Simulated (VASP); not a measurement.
A run of VASP 6.6.1:

Contents of INCAR:

```
SYSTEM = Al2O3
PREC = Accurate
ENCUT = 520
EDIFF = 1E-6
ISMEAR = -1
SIGMA = 0.24
LREAL = .FALSE.
LASPH = .TRUE.
NELM = 120
ALGO = Normal
ISIF = 2
LWAVE = .FALSE.
LCHARG = .TRUE.
GGA = PS
LELF = .TRUE.
LVHAR = .TRUE.
NBANDS = 64
GGA_COMPAT = .FALSE.
```

KPOINTS

```
regular mesh
0
G
  4 4 4
  0 0 0
```

The input POSCAR:

```
Al2O3
1.0
   -2.4025140000     -1.3870920000      8.7441690000
    2.4025140000     -1.3870920000      8.7441690000
    0.0000000000      2.7741840000      8.7441690000
Al O
8 12
Direct
    0.0956573210      0.1498089305      0.0138722860
    0.0975172557      0.2554767930      0.1939075494
    0.3597751922      0.2675800999      0.3517428933
    0.4212708789      0.4215206173      0.4164934056
    0.5646516120      0.5809262310      0.5692563512
    0.6778438409      0.6561582233      0.6880883140
    0.7704339440      0.8795696244      0.8568670102
    0.8917317502      0.9413048224      0.9497893311
    0.9282338612      0.3227847358      0.6433523832
    0.1229659835      0.9282890743      0.5770300314
    0.3080991425      0.5749446219      0.9751202304
    0.5792427394      0.9013220280      0.3945591008
    0.8649913279      0.5966474181      0.1935442680
    0.5106740970      0.1688654749      0.9585463343
    0.4531185756      0.8045421261      0.1366856337
    0.7035373857      0.3380868618      0.0812954947
    0.7404284305      0.2020756883      0.4534089748
    0.0444467841      0.5166604736      0.8407183475
    0.3723777618      0.0255743717      0.7325383683
    0.0860650594      0.6364052447      0.3960922488
```

Potentials or basis: VASP PAW PBE potentials, release 64 (Al, O).

Launch:

```sh
$ cat potpaw_PBE.64/Al/POTCAR potpaw_PBE.64/O/POTCAR > POTCAR
$ mpirun -np 1 vasp_std > vasp.out
```

Hardware: 1 thread of Intel Xeon 8259CL, with other jobs on the host.

Q: How long does it take, and how much memory?

A: It took 40 min on 1 thread of Intel Xeon 8259CL, with other jobs on the host, peak memory 0.83 GiB. Counts: scf iterations 15, k points 36.
